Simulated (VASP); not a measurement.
# Si (Fd-3m) in VASP: notebook

Si is run at these levels: r2SCAN; tasks: single point, relaxation of cell and atoms.

Everything below comes from runs of VASP 6.6.1. Logs are shortened: lines on timing, memory, paths and dates and some standing lists are left out, and cuts for length are marked.

## (1) The cell of the first run

It takes space group Fd-3m (No. 227, cubic). Conventional cell: a = 5.444 Å, b = 5.444 Å, c = 5.444 Å, α = 90.00°, β = 90.00°, γ = 90.00°. Within 3.1 Å of Si (site symmetry -43m) lie 4 Si at 2.36 Å.

## (2) Single point, r2SCAN

The input, POSCAR:

```
Si
1.0
    0.0000000000      2.7221130686      2.7221130686
    2.7221130686      0.0000000000      2.7221130686
    2.7221130686      2.7221130686      0.0000000000
Si
2
Direct
    0.5000000000      0.5000000000      0.5000000000
    0.7500000000      0.7500000000      0.7500000000
```

The input, INCAR.step1:

```
PREC     = Accurate       # precision mode
ENCUT    = 550            # plane-wave cutoff, eV
ISMEAR   = 0              # smearing method
SIGMA    = 0.02           # smearing width, eV
LREAL    = F              # projectors in reciprocal space
LASPH    = T              # aspherical terms in the spheres
NELM     = 120            # most SCF steps
NBANDS   = 11             # bands
GGA      = PE             # functional
ALGO     = Normal         # electronic algorithm
EDIFF    = 1E-5           # SCF threshold, eV
LWAVE    = T              # write WAVECAR
LCHARG   = F              # write CHGCAR
GGA_COMPAT= F
```

The input, INCAR.step2:

```
PREC     = Accurate       # precision mode
ENCUT    = 550            # plane-wave cutoff, eV
EDIFF    = 1E-6           # SCF threshold, eV
ISMEAR   = 0              # smearing method
SIGMA    = 0.02           # smearing width, eV
LREAL    = F              # projectors in reciprocal space
LASPH    = T              # aspherical terms in the spheres
NELM     = 120            # most SCF steps
ALGO     = Normal         # electronic algorithm
ISIF     = 2              # what is computed and relaxed
LWAVE    = F              # write WAVECAR
LCHARG   = T              # write CHGCAR
METAGGA  = R2SCAN         # meta-GGA
LMIXTAU  = T            
LELF     = T              # ELF
LVHAR    = T            
NBANDS   = 11             # bands
ISTART   = 1            
GGA_COMPAT= F
```

The input, KPOINTS:

```
Automatic mesh
0
Gamma
  10 10 10
```

Potentials or basis: VASP PAW PBE potentials, release 64 (Si).

The run is started by

```
$ cat potpaw_PBE.64/Si/POTCAR > POTCAR
$ cp INCAR.step1 INCAR
$ mpirun -np 1 vasp_std > vasp.out
$ cp INCAR.step2 INCAR
$ mpirun -np 1 vasp_std > vasp.out
```

OUTCAR:

```text
PREC = Accurate
   ENCUT = 550
   EDIFF = 1E-6
   ISMEAR = 0
   LREAL = F
   LASPH = T
   NELM = 120
   ISIF = 2
   METAGGA = R2SCAN
   ISTART = 1

 ion  position               nearest neighbor table
   1  0.500  0.500  0.500-   2 2.36   2 2.36   2 2.36   2 2.36
   2  0.750  0.750  0.750-   1 2.36   1 2.36   1 2.36   1 2.36

  LATTYP: Found a face centered cubic cell.
 ALAT       =     5.4442261372

  Lattice vectors:

 A1 = (   0.0000000000,   2.7221130686,   2.7221130686)
 A2 = (   2.7221130686,   0.0000000000,   2.7221130686)
 A3 = (   2.7221130686,   2.7221130686,   0.0000000000)

Analysis of symmetry for initial positions (statically):
=====================================================================
 Subroutine PRICEL returns:
 Original cell was already a primitive cell.

 Routine SETGRP: Setting up the symmetry group for a
 face centered cubic supercell.

 Subroutine GETGRP returns: Found 48 space group operations
 (whereof 24 operations were pure point group operations)
 out of a pool of 48 trial point group operations.

The static configuration has the point symmetry T_d .
 The point group associated with its full space group is O_h .

Analysis of symmetry for dynamics (positions and initial velocities):
=====================================================================
 Subroutine PRICEL returns:
 Original cell was already a primitive cell.

 Routine SETGRP: Setting up the symmetry group for a
 face centered cubic supercell.

 Subroutine GETGRP returns: Found 48 space group operations
 (whereof 24 operations were pure point group operations)
 out of a pool of 48 trial point group operations.

The dynamic configuration has the point symmetry T_d .
 The point group associated with its full space group is O_h .

 Subroutine INISYM returns: Found 48 space group operations
 (whereof 24 operations are pure point group operations),
 and found     1 'primitive' translations

----------------------------------------------------------------------------------------

                                     Primitive cell

  volume of cell :      40.3412

  direct lattice vectors                    reciprocal lattice vectors
     0.000000000  2.722113069  2.722113069    -0.183680834  0.183680834  0.183680834
     2.722113069  0.000000000  2.722113069     0.183680834 -0.183680834  0.183680834
     2.722113069  2.722113069  0.000000000     0.183680834  0.183680834 -0.183680834

  length of vectors
     3.849649220  3.849649220  3.849649220     0.318144538  0.318144538  0.318144538

  position of ions in fractional coordinates (direct lattice)
     0.500000000  0.500000000  0.500000000
     0.750000000  0.750000000  0.750000000

  ion indices of the primitive-cell ions
   primitive index   ion index
                 1           1
                 2           2

----------------------------------------------------------------------------------------

 KPOINTS: Automatic mesh

Automatic generation of k-mesh.
 Grid dimensions read from file:
 generate k-points for:   10   10   10

 Generating k-lattice:

  Cartesian coordinates                     Fractional coordinates (reciprocal lattice)
    -0.018368083  0.018368083  0.018368083     0.100000000  0.000000000  0.000000000
     0.018368083 -0.018368083  0.018368083     0.000000000  0.100000000  0.000000000
     0.018368083  0.018368083 -0.018368083     0.000000000  0.000000000  0.100000000

  Length of vectors
     0.031814454  0.031814454  0.031814454

  Shift w.r.t. Gamma in fractional coordinates (k-lattice)
     0.000000000  0.000000000  0.000000000

 Subroutine IBZKPT returns following result:
 ===========================================

 Found     47 irreducible k-points:

 Following reciprocal coordinates:
            Coordinates               Weight
  0.000000  0.000000  0.000000      1.000000
  0.100000  0.000000  0.000000      8.000000
  0.200000  0.000000  0.000000      8.000000
  0.300000  0.000000  0.000000      8.000000
  0.400000  0.000000  0.000000      8.000000
  0.500000  0.000000  0.000000      4.000000
[... 16 lines left out ...]
  0.300000  0.300000  0.000000      6.000000
  0.400000  0.300000  0.000000     24.000000
 [... further k-points ...]
   k-points           NKPTS =     47   k-points in BZ     NKDIM =     47   number of bands    NBANDS=     11
   number of dos      NEDOS =    301   number of ions     NIONS =      2
   total plane-waves  NPLWV =  27000
   dimension x,y,z NGX =    30 NGY =   30 NGZ =   30
   dimension x,y,z NGXF=    60 NGYF=   60 NGZF=   60
   ions per type =               2
   NGX,Y,Z   is equivalent  to a cutoff of  12.96, 12.96, 12.96 a.u.
   NGXF,Y,Z  is equivalent  to a cutoff of  25.91, 25.91, 25.91 a.u.
 SYSTEM =  unknown system
   PREC   = accura    normal or accurate (medium, high low for compatibility)
   ISTART =      1    job   : 0-new  1-cont  2-samecut
   ICHARG =      0    charge: 1-file 2-atom 10-const
   ISPIN  =      1    spin polarized calculation?
   LNONCOLLINEAR =      F non collinear calculations
   LSORBIT =      F    spin-orbit coupling
   LASPH  =      T    aspherical Exc in radial PAW
   ENCUT  =  550.0 eV  40.42 Ry    6.36 a.u.   7.36  7.36  7.36*2*pi/ulx,y,z
   NELM   =    120;   NELMIN=  2; NELMDL=  0     # of ELM steps
   EDIFF  = 0.1E-05   stopping-criterion for ELM
   LREAL  =      F    real-space projection
[... 7 lines left out ...]
   TEBEG  =    0.0;   TEEND  =   0.0 temperature during run
   PSTRESS=    0.0 pullay stress
   NELECT =       8.0000    total number of electrons
   NUPDOWN=      -1.0000    fix difference up-down
   EMIN   =  10.00;   EMAX   =-10.00  energy-range for DOS
   EFERMI =   0.00;   METHOD = LEGACY
   ISMEAR =     0;   SIGMA  =   0.02  broadening in eV -4-tet -1-fermi 0-gaus
   EFERMI_NEDOS =   21; number of points for ismear=-14 and -15
   IALGO  =     38    algorithm
   IMIX   =      4    mixing-type and parameters
     AMIX     =   0.40;   BMIX     =  1.00
     AMIX_MAG =   1.60;   BMIX_MAG =  1.00
  volume/ion in A,a.u.               =      20.17       136.12
  Fermi-wavevector in a.u.,A,eV,Ry     =   0.954675  1.804073 12.400397  0.911403
  Thomas-Fermi vector in A             =   2.083443
   LORBIT       =      0    0 simple, 1 ext, 2 COOP (PROOUT), +10 PAW based schemes
   METAGGA = R2SCAN    functional components
   LHFCALC =     F    Hartree Fock is set to
   AEXX    =    0.0000 exact exchange contribution
   IVDW    =     0    specifies the selected vdW correction
   LEPSILON=     F    determine dielectric tensor
   LRPA    =     F    only Hartree local field effects (RPA)
 non-spin polarized calculation
 Gauss-broadening in eV      SIGMA  =   0.02
  energy-cutoff  :      550.00
  volume of cell :       40.34
 maximum number of plane-waves:      1243
 NGX is ok and might be reduce to    30

 number of electron       8.0000001 magnetization

 Free energy of the ion-electron system (eV)
  ---------------------------------------------------
  ext. energy  EPLUGINS =         0.00000000
  ---------------------------------------------------
  free energy    TOTEN  =       -17.54965236 eV

  energy without entropy =      -17.54965236  energy(sigma->0) =      -17.54965236

 E-fermi :   5.7971     XC(G=0):  -9.8253

 val. band max:        5.6621441169   @ k =   0.0000   0.0000   0.0000
 cond. band min:       6.4551503808   @ k =   0.4000   0.4000   0.0000
 fundamental gap:      0.7930062639
 Fermi energy:         5.7971120545

 k-point     1 :       0.0000    0.0000    0.0000
  band No.  band energies     occupation
      1      -6.8110      2.00000
      2       5.6621      2.00000
      3       5.6621      2.00000
      4       5.6621      2.00000
      5       8.4172      0.00000
      6       8.4172      0.00000
      7       8.4172      0.00000
      8       9.5593      0.00000
      9      13.7852      0.00000
     10      13.7852      0.00000
     11      14.3311      0.00000

 k-point     2 :       0.1000    0.0000    0.0000
  band No.  band energies     occupation
      1      -6.6741      2.00000
      2       4.4973      2.00000
      3       5.4543      2.00000
      4       5.4543      2.00000
      5       8.4989      0.00000
      6       8.7243      0.00000
      7       8.7243      0.00000
      8      10.4464      0.00000
      9      13.4342      0.00000
     10      13.4342      0.00000
     11      14.8692      0.00000

 k-point     3 :       0.2000    0.0000    0.0000
  band No.  band energies     occupation
      1      -6.2699      2.00000
      2       2.5639      2.00000
      3       5.0531      2.00000
      4       5.0531      2.00000
      5       8.1896      0.00000
      6       9.2620      0.00000
      7       9.2620      0.00000
      8      12.2562      0.00000
      9      13.1276      0.00000
     10      13.1276      0.00000
     11      15.5097      0.00000

 k-point     4 :       0.3000    0.0000    0.0000
  band No.  band energies     occupation
      1      -5.6267      2.00000
      2       0.6995      2.00000
      3       4.6982      2.00000
      4       4.6982      2.00000
      5       7.8387      0.00000
      6       9.4485      0.00000
      7       9.4485      0.00000
      8      13.7115      0.00000
      9      13.7115      0.00000
     10      13.8906      0.00000
     11      15.2645      0.00000

 k-point     5 :       0.4000    0.0000    0.0000
  band No.  band energies     occupation
      1      -4.8472      2.00000
      2      -0.8421      2.00000
      3       4.4724      2.00000
      4       4.4724      2.00000
      5       7.6011      0.00000
      6       9.3310      0.00000
      7       9.3310      0.00000
      8      14.1035      0.00000
      9      15.1797      0.00000
     10      15.1797      0.00000
     11      16.4864      0.00000
[... 211 lines left out ...]
 k-point    21 :      -0.3000    0.2000    0.0000
  band No.  band energies     occupation
      1      -4.6502      2.00000
      2      -0.2633      2.00000
      3       2.0906      2.00000
      4       4.2763      2.00000
      5       8.4013      0.00000
      6      10.5038      0.00000
      7      10.6485      0.00000
      8      12.8869      0.00000
      9      12.9047      0.00000
     10      15.8522      0.00000
     11      18.3146      0.00000

 k-point    22 :      -0.2000    0.2000    0.0000
  band No.  band energies     occupation
      1      -5.4005      2.00000
      2       1.0328      2.00000
      3       2.5590      2.00000
      4       4.7689      2.00000
      5       8.8517      0.00000
      6       9.9322      0.00000
      7      10.3177      0.00000
      8      11.8729      0.00000
      9      12.1657      0.00000
     10      17.1166      0.00000
     11      17.1512      0.00000

 k-point    23 :       0.3000    0.3000    0.0000
  band No.  band energies     occupation
      1      -5.1898      2.00000
      2       1.1020      2.00000
      3       3.3256      2.00000
      4       3.3256      2.00000
      5       6.7333      0.00000
      6       8.3692      0.00000
      7      12.7474      0.00000
      8      12.7474      0.00000
      9      15.4872      0.00000
     10      15.6238      0.00000
     11      18.9364      0.00000

 k-point    24 :       0.4000    0.3000    0.0000
  band No.  band energies     occupation
      1      -4.5484      2.00000
      2       0.0438      2.00000
      3       2.6901      2.00000
      4       3.1096      2.00000
      5       6.9304      0.00000
      6       8.1856      0.00000
      7      13.0971      0.00000
      8      13.1878      0.00000
      9      16.7065      0.00000
     10      17.1973      0.00000
     11      18.5885      0.00000

 [... further k-points ...]

------------------------ aborting loop because EDIFF is reached ----------------------------------------

  FORCE on cell =-STRESS in cart. coord.  units (eV):
  Direction    XX          YY          ZZ          XY          YZ          ZX
  --------------------------------------------------------------------------------------
  -------------------------------------------------------------------------------------
  Total       -0.0596673     -0.0596673     -0.0596673     -0.0000000      0.0000000      0.0000000
  in kB       -2.3697278     -2.3697278     -2.3697278     -0.0000000      0.0000000      0.0000000
  external PRESSURE =      -2.3697278 kB  Pullay stress =       0.0000000 kB

 VOLUME and BASIS-vectors are now :
 -----------------------------------------------------------------------------
  energy-cutoff  :      550.00
  volume of cell :       40.34
      direct lattice vectors                 reciprocal lattice vectors
     0.000000000  2.722113069  2.722113069    -0.183680834  0.183680834  0.183680834
     2.722113069  0.000000000  2.722113069     0.183680834 -0.183680834  0.183680834
     2.722113069  2.722113069  0.000000000     0.183680834  0.183680834 -0.183680834

 POSITION                                       TOTAL-FORCE (eV/Angst)
 -----------------------------------------------------------------------------------
      2.72211      2.72211      2.72211         0.000000      0.000000      0.000000
      4.08317      4.08317      4.08317        -0.000000     -0.000000     -0.000000
 -----------------------------------------------------------------------------------
    total drift:                                0.000000     -0.000000     -0.000000

  FREE ENERGIE OF THE ION-ELECTRON SYSTEM (eV)
  ---------------------------------------------------
  free  energy   TOTEN  =       -17.5496523571 eV

  energy  without entropy=      -17.5496523571  energy(sigma->0) =      -17.54965236
```

Wall time 2 min (1 thread of Intel Xeon (Emerald Rapids), shared host); peak memory 0.17 GiB.

What came out:

- Free energy: -17.5497 eV
- Pressure: -0.2 GPa
- Band gap on the k mesh: 0.79 eV (least direct gap 2.76 eV)

Caveat: the PAW data sets were made with another functional, which shifts forces and pressure a little.

(Continued in part 2 of 2.)
